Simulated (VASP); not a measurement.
Al2O3, 5 atoms in the cell. It takes space group R3m (No. 160, trigonal). The conventional cell has a = 3.002 Å, b = 3.002 Å, c = 17.300 Å, α = 90.00°, β = 90.00°, γ = 120.00°. Within 2.6 Å of Al (site symmetry 3m) lie 6 O at 1.96 to 1.98 Å. Al (site symmetry 3m) has 5 O at 1.73 to 1.96 Å within 2.3 Å. O (site symmetry 3m) has 3 Al at 1.73 Å within 2.3 Å. Within 2.7 Å of O (site symmetry 3m) lie 4 Al at 1.92 to 1.98 Å and 6 O at 2.56 to 2.61 Å. Within 2.6 Å of O (site symmetry 3m) lie 4 Al at 1.96 Å and 6 O at 2.56 to 2.60 Å. 

| Quantity | Value |
| --- | --- |
| Program | VASP 6.6.1 |
| Task | relaxation of cell and atoms |
| Functional | PBEsol |
| Potentials or basis | VASP PAW PBE potentials, release 64 (Al, O) |
| Cutoff | 600 eV |
| k mesh | 12 × 12 × 12 |
| Occupations | gaussian, width 0.02 eV |
| Spin | no spin polarisation |
| Dipole correction | no |
| Further INCAR settings | ALGO = Normal; EDIFF = 1e-07; IBRION = 2; EDIFFG = -0.005; NSW = 100; ISIF = 3 |

Potentials or basis: VASP PAW PBE potentials, release 64 (Al, O).

The run is started by

```console
$ cat potpaw_PBE.64/Al/POTCAR potpaw_PBE.64/O/POTCAR > POTCAR
$ mpirun -np 1 vasp_std > vasp.out
```

Hardware: 1 thread of Intel(R) Xeon(R) 6975P-C (Granite Rapids) (shared host).

Task: How long does it take, and how much memory?

Result: Wall time 14 min on 1 thread of Intel(R) Xeon(R) 6975P-C (Granite Rapids) (shared host), peak memory 0.41 GiB. Counts: scf iterations 45, k points 189, ion steps 6.
